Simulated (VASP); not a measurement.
# CsH (Pm-3m) in VASP: notebook

The runs below take CsH through single point, relaxation of cell and atoms, with r2SCAN.

Everything below comes from runs of VASP 6.6.1. Logs are shortened: lines on timing, memory, paths and dates and some standing lists are left out, and cuts for length are marked.

## Step 1: The cell of the first run

The structure is cubic, space group Pm-3m (No. 221). The conventional cell has a = 3.487 Å, b = 3.487 Å, c = 3.487 Å, α = 90.00°, β = 90.00°, γ = 90.00°. Cs (site symmetry m-3m) has 8 H at 3.02 Å and 6 Cs at 3.49 Å within 4.0 Å. Within 4.0 Å of H (site symmetry m-3m) lie 8 Cs at 3.02 Å and 6 H at 3.49 Å.

## Step 2: Single point, r2SCAN

File POSCAR:

```
CsH
1.0
    3.4872506184      0.0000000000      0.0000000000
    0.0000000000      3.4872506184      0.0000000000
    0.0000000000      0.0000000000      3.4872506184
Cs H
1 1
Direct
    0.0000000000      0.0000000000      0.0000000000
    0.5000000000      0.5000000000      0.5000000000
```

File INCAR.step1:

```
SYSTEM = CsH
ALGO = Normal
EDIFF = 1E-5
ENCUT = 550
GGA = PE
GGA_COMPAT = .FALSE.
ISMEAR = 0
LASPH = .TRUE.
LCHARG = .FALSE.
LREAL = .FALSE.
LWAVE = .TRUE.
NBANDS = 12
NELM = 120
PREC = Accurate
SIGMA = 0.01
```

File INCAR.step2:

```
SYSTEM = CsH
ALGO = Normal
EDIFF = 1E-6
ENCUT = 550
GGA_COMPAT = .FALSE.
ISIF = 2
ISMEAR = 0
ISTART = 1
LASPH = .TRUE.
LCHARG = .FALSE.
LMIXTAU = .TRUE.
LREAL = .FALSE.
LWAVE = .FALSE.
METAGGA = R2SCAN
NBANDS = 12
NELM = 120
PREC = Accurate
SIGMA = 0.01
```

File KPOINTS:

```
k-points
0
G
  6 6 6
  0 0 0
```

Potentials or basis: VASP PAW PBE potentials, release 64 (Cs_sv, H).

Started as:

```console
$ cat potpaw_PBE.64/Cs_sv/POTCAR potpaw_PBE.64/H/POTCAR > POTCAR
$ cp INCAR.step1 INCAR
$ mpirun -np 1 vasp_std > vasp.out
$ cp INCAR.step2 INCAR
$ mpirun -np 1 vasp_std > vasp.out
```

OUTCAR:

```text
SYSTEM = CsH
   EDIFF = 1E-6
   ENCUT = 550
   ISIF = 2
   ISMEAR = 0
   ISTART = 1
   LASPH = .TRUE.
   LREAL = .FALSE.
   METAGGA = R2SCAN
   NELM = 120
   PREC = Accurate

 ion  position               nearest neighbor table
   1  0.000  0.000  0.000-
   2  0.500  0.500  0.500-

  LATTYP: Found a simple cubic cell.
 ALAT       =     3.4872506184

  Lattice vectors:

 A1 = (   3.4872506184,   0.0000000000,   0.0000000000)
 A2 = (   0.0000000000,   3.4872506184,   0.0000000000)
 A3 = (   0.0000000000,   0.0000000000,   3.4872506184)

Analysis of symmetry for initial positions (statically):
=====================================================================
 Subroutine PRICEL returns:
 Original cell was already a primitive cell.

 Routine SETGRP: Setting up the symmetry group for a
 simple cubic supercell.

 Subroutine GETGRP returns: Found 48 space group operations
 (whereof 48 operations were pure point group operations)
 out of a pool of 48 trial point group operations.

The static configuration has the point symmetry O_h .

Analysis of symmetry for dynamics (positions and initial velocities):
=====================================================================
 Subroutine PRICEL returns:
 Original cell was already a primitive cell.

 Routine SETGRP: Setting up the symmetry group for a
 simple cubic supercell.

 Subroutine GETGRP returns: Found 48 space group operations
 (whereof 48 operations were pure point group operations)
 out of a pool of 48 trial point group operations.

The dynamic configuration has the point symmetry O_h .

 Subroutine INISYM returns: Found 48 space group operations
 (whereof 48 operations are pure point group operations),
 and found     1 'primitive' translations

----------------------------------------------------------------------------------------

                                     Primitive cell

  volume of cell :      42.4082

  direct lattice vectors                    reciprocal lattice vectors
     3.487250618  0.000000000  0.000000000     0.286758857  0.000000000  0.000000000
     0.000000000  3.487250618  0.000000000     0.000000000  0.286758857  0.000000000
     0.000000000  0.000000000  3.487250618     0.000000000  0.000000000  0.286758857

  length of vectors
     3.487250618  3.487250618  3.487250618     0.286758857  0.286758857  0.286758857

  position of ions in fractional coordinates (direct lattice)
     0.000000000  0.000000000  0.000000000
     0.500000000  0.500000000  0.500000000

  ion indices of the primitive-cell ions
   primitive index   ion index
                 1           1
                 2           2

----------------------------------------------------------------------------------------

 KPOINTS: k-points

Automatic generation of k-mesh.
 Grid dimensions read from file:
 generate k-points for:    6    6    6

 Generating k-lattice:

  Cartesian coordinates                     Fractional coordinates (reciprocal lattice)
     0.047793143  0.000000000  0.000000000     0.166666667  0.000000000  0.000000000
     0.000000000  0.047793143  0.000000000     0.000000000  0.166666667  0.000000000
     0.000000000  0.000000000  0.047793143     0.000000000  0.000000000  0.166666667

  Length of vectors
     0.047793143  0.047793143  0.047793143

  Shift w.r.t. Gamma in fractional coordinates (k-lattice)
     0.000000000  0.000000000  0.000000000

 Subroutine IBZKPT returns following result:
 ===========================================

 Found     20 irreducible k-points:

 Following reciprocal coordinates:
            Coordinates               Weight
  0.000000  0.000000  0.000000      1.000000
  0.166667  0.000000  0.000000      6.000000
  0.333333  0.000000  0.000000      6.000000
  0.500000  0.000000  0.000000      3.000000
  0.166667  0.166667  0.000000     12.000000
  0.333333  0.166667  0.000000     24.000000
[... 12 lines left out ...]
  0.500000  0.500000  0.333333      6.000000
  0.500000  0.500000  0.500000      1.000000
   k-points           NKPTS =     20   k-points in BZ     NKDIM =     20   number of bands    NBANDS=     12
   number of dos      NEDOS =    301   number of ions     NIONS =      2
   total plane-waves  NPLWV =  21952
   dimension x,y,z NGX =    28 NGY =   28 NGZ =   28
   dimension x,y,z NGXF=    56 NGYF=   56 NGZF=   56
   ions per type =               1   1
   NGX,Y,Z   is equivalent  to a cutoff of  13.35, 13.35, 13.35 a.u.
   NGXF,Y,Z  is equivalent  to a cutoff of  26.70, 26.70, 26.70 a.u.
 SYSTEM =  CsH
   PREC   = accura    normal or accurate (medium, high low for compatibility)
   ISTART =      1    job   : 0-new  1-cont  2-samecut
   ICHARG =      0    charge: 1-file 2-atom 10-const
   ISPIN  =      1    spin polarized calculation?
   LNONCOLLINEAR =      F non collinear calculations
   LSORBIT =      F    spin-orbit coupling
   LASPH  =      T    aspherical Exc in radial PAW
   ENCUT  =  550.0 eV  40.42 Ry    6.36 a.u.   6.67  6.67  6.67*2*pi/ulx,y,z
   NELM   =    120;   NELMIN=  2; NELMDL=  0     # of ELM steps
   EDIFF  = 0.1E-05   stopping-criterion for ELM
   LREAL  =      F    real-space projection
   EDIFFG = 0.1E-04   stopping-criterion for IOM
   NSW    =      0    number of steps for IOM
   IBRION =     -1    ionic relax: 0-MD 1-quasi-New 2-CG
   NFREE  =      0    steps in history (QN), initial steepest desc. (CG)
   ISIF   =      2    stress and relaxation
   ISYM   =      2    0-nonsym 1-usesym 2-fastsym
   POTIM  = 0.5000    time-step for ionic-motion
   TEBEG  =    0.0;   TEEND  =   0.0 temperature during run
   PSTRESS=    0.0 pullay stress
   NELECT =      10.0000    total number of electrons
   NUPDOWN=      -1.0000    fix difference up-down
   EMIN   =  10.00;   EMAX   =-10.00  energy-range for DOS
   EFERMI =   0.00;   METHOD = LEGACY
   ISMEAR =     0;   SIGMA  =   0.01  broadening in eV -4-tet -1-fermi 0-gaus
   EFERMI_NEDOS =   21; number of points for ismear=-14 and -15
   IALGO  =     38    algorithm
   IMIX   =      4    mixing-type and parameters
     AMIX     =   0.40;   BMIX     =  1.00
     AMIX_MAG =   1.60;   BMIX_MAG =  1.00
  volume/ion in A,a.u.               =      21.20       143.09
  Fermi-wavevector in a.u.,A,eV,Ry     =   1.011405  1.911278 13.917939  1.022940
  Thomas-Fermi vector in A             =   2.144452
   LORBIT       =      0    0 simple, 1 ext, 2 COOP (PROOUT), +10 PAW based schemes
   METAGGA = R2SCAN    functional components
   LHFCALC =     F    Hartree Fock is set to
   AEXX    =    0.0000 exact exchange contribution
   IVDW    =     0    specifies the selected vdW correction
   LEPSILON=     F    determine dielectric tensor
   LRPA    =     F    only Hartree local field effects (RPA)
 non-spin polarized calculation
 Gauss-broadening in eV      SIGMA  =   0.01
  energy-cutoff  :      550.00
  volume of cell :       42.41
 maximum number of plane-waves:      1261
 NGX is ok and might be reduce to    28

 number of electron       9.9999999 magnetization

 Free energy of the ion-electron system (eV)
  ---------------------------------------------------
  ext. energy  EPLUGINS =         0.00000000
  ---------------------------------------------------
  free energy    TOTEN  =       -28.71962177 eV

  energy without entropy =      -28.71962177  energy(sigma->0) =      -28.71962177

 E-fermi :   1.8966     XC(G=0):  -9.4906

 val. band max:        1.8189025369   @ k =   0.5000   0.0000   0.0000
 cond. band min:       4.5647486749   @ k =   0.5000   0.5000   0.5000
 fundamental gap:      2.7458461380
 Fermi energy:         1.8965635753

 k-point     1 :       0.0000    0.0000    0.0000
  band No.  band energies     occupation
      1     -20.8089      2.00000
      2      -5.7629      2.00000
      3      -5.7629      2.00000
      4      -5.7629      2.00000
      5      -0.3679      2.00000
      6       5.4328      0.00000
      7       5.4328      0.00000
      8      12.3007      0.00000
      9      13.5029      0.00000
     10      13.5029      0.00000
     11      13.5029      0.00000
     12      14.7253      0.00000

 k-point     2 :       0.1667    0.0000    0.0000
  band No.  band energies     occupation
      1     -20.7164      2.00000
      2      -6.6524      2.00000
      3      -5.6869      2.00000
      4      -5.6869      2.00000
      5       0.2148      2.00000
      6       5.6433      0.00000
      7       6.3333      0.00000
      8      11.1050      0.00000
      9      11.4504      0.00000
     10      11.4504      0.00000
     11      13.6419      0.00000
     12      15.8637      0.00000

 k-point     3 :       0.3333    0.0000    0.0000
  band No.  band energies     occupation
      1     -20.5206      2.00000
      2      -8.0129      2.00000
      3      -5.5283      2.00000
      4      -5.5283      2.00000
      5       1.2183      2.00000
      6       6.1458      0.00000
      7       6.3916      0.00000
      8       9.6035      0.00000
      9       9.6035      0.00000
     10      12.4725      0.00000
     11      13.9497      0.00000
     12      13.9679      0.00000
[... 226 lines left out ...]
 k-point    19 :       0.5000    0.5000    0.3333
  band No.  band energies     occupation
      1     -19.7831      2.00000
      2      -7.6185      2.00000
      3      -7.6185      2.00000
      4      -6.9958      2.00000
      5       0.8878      2.00000
      6       5.3152      0.00000
      7       5.3152      0.00000
      8       5.7897      0.00000
      9      12.7964      0.00000
     10      16.6071      0.00000
     11      17.0249      0.00000
     12      17.0249      0.00000

 k-point    20 :       0.5000    0.5000    0.5000
  band No.  band energies     occupation
      1     -19.6888      2.00000
      2      -7.5009      2.00000
      3      -7.5009      2.00000
      4      -7.5009      2.00000
      5       1.5475      2.00000
      6       4.5647      0.00000
      7       4.5647      0.00000
      8       4.5647      0.00000
      9      16.7211      0.00000
     10      16.7211      0.00000
     11      18.0737      0.00000
     12      18.0737      0.00000

------------------------ aborting loop because EDIFF is reached ----------------------------------------

  FORCE on cell =-STRESS in cart. coord.  units (eV):
  Direction    XX          YY          ZZ          XY          YZ          ZX
  --------------------------------------------------------------------------------------
  -------------------------------------------------------------------------------------
  Total        1.9300604      1.9300604      1.9300604      0.0000000      0.0000000     -0.0000000
  in kB       72.9175396     72.9175396     72.9175396      0.0000000      0.0000000     -0.0000000
  external PRESSURE =      72.9175396 kB  Pullay stress =       0.0000000 kB

 VOLUME and BASIS-vectors are now :
 -----------------------------------------------------------------------------
  energy-cutoff  :      550.00
  volume of cell :       42.41
      direct lattice vectors                 reciprocal lattice vectors
     3.487250618  0.000000000  0.000000000     0.286758857  0.000000000  0.000000000
     0.000000000  3.487250618  0.000000000     0.000000000  0.286758857  0.000000000
     0.000000000  0.000000000  3.487250618     0.000000000  0.000000000  0.286758857

 POSITION                                       TOTAL-FORCE (eV/Angst)
 -----------------------------------------------------------------------------------
      0.00000      0.00000      0.00000         0.000000      0.000000      0.000000
      1.74363      1.74363      1.74363         0.000000      0.000000      0.000000
 -----------------------------------------------------------------------------------
    total drift:                               -0.000000      0.000000     -0.000000

  FREE ENERGIE OF THE ION-ELECTRON SYSTEM (eV)
  ---------------------------------------------------
  free  energy   TOTEN  =       -28.7196217743 eV

  energy  without entropy=      -28.7196217743  energy(sigma->0) =      -28.71962177
```

Wall time 54 s (1 thread of Intel Xeon 8481C, shared host); peak memory 0.17 GiB.

Results:

* Free energy: -28.7196 eV
* Pressure: 7.3 GPa
* Band gap on the k mesh: 2.75 eV (least direct gap 3.02 eV)

Caveat: the cell stands under pressure; the PAW data sets were made with another functional, which shifts forces and pressure a little; spin-orbit coupling is left out, which moves the levels of the heavy elements.

(Part 1 of 2 ends here.)
